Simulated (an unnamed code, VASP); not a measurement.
## Two plane-wave programs on Rh

```
Rh
1.0
     2.68919    0.00000    0.00000
    -1.34460    2.32891    0.00000
     0.00000    0.00000    8.78291
Rh
4
Direct
  0.00000 0.00000 0.00000
  0.00000 0.00000 0.50000
  0.33333 0.66667 0.25000
  0.66667 0.33333 0.75000
```

Alike in both runs: task relaxation of cell and atoms; functional r2SCAN; k mesh 13 × 13 × 4; occupations fermi-dirac, width 0.1 eV; no spin polarisation.

|  | VASP | unnamed code |
| --- | --- | --- |
| version | VASP 6.6.1 | unnamed code |
| potentials or method | VASP PAW PBE potentials, release 64 (Rh_pv) | plane waves (500 eV) with PAW, scalar-relativistic |
| plane-wave cutoff (eV) | 600 | 500 |
| valence electrons in the cell | 60 | 68 |

|  | VASP | unnamed code | unnamed code less VASP |
| --- | --- | --- | --- |
| relaxed volume (Å³/atom) | 13.81 | 13.76 | -0.056 |
| relaxed length of the cell vector where the two differ most in proportion (Å) | 2.694 | 2.690 | -0.0038 |

VASP's potentials were made for PBE, not for r2SCAN. VASP's potentials hold 60 valence electrons a cell and the unnamed code's 68, so a difference there can come from the potentials and not from the codes.

Cost of the runs:

- unnamed code: 56 s of wall time on 1 thread of an Intel Xeon Platinum 8259CL (Skylake/Cascade Lake), started by `dft run input.yaml --threads 1 --pin off --max-ram 3584MiB --backend cpu --events-out ev --progress --plain --runs-dir out`.

Each run was timed once on a shared host, so it is rough. The unnamed code's time covers its whole relaxation, of 4 steps. The unnamed code was a development build. These times show the scale of the cost.
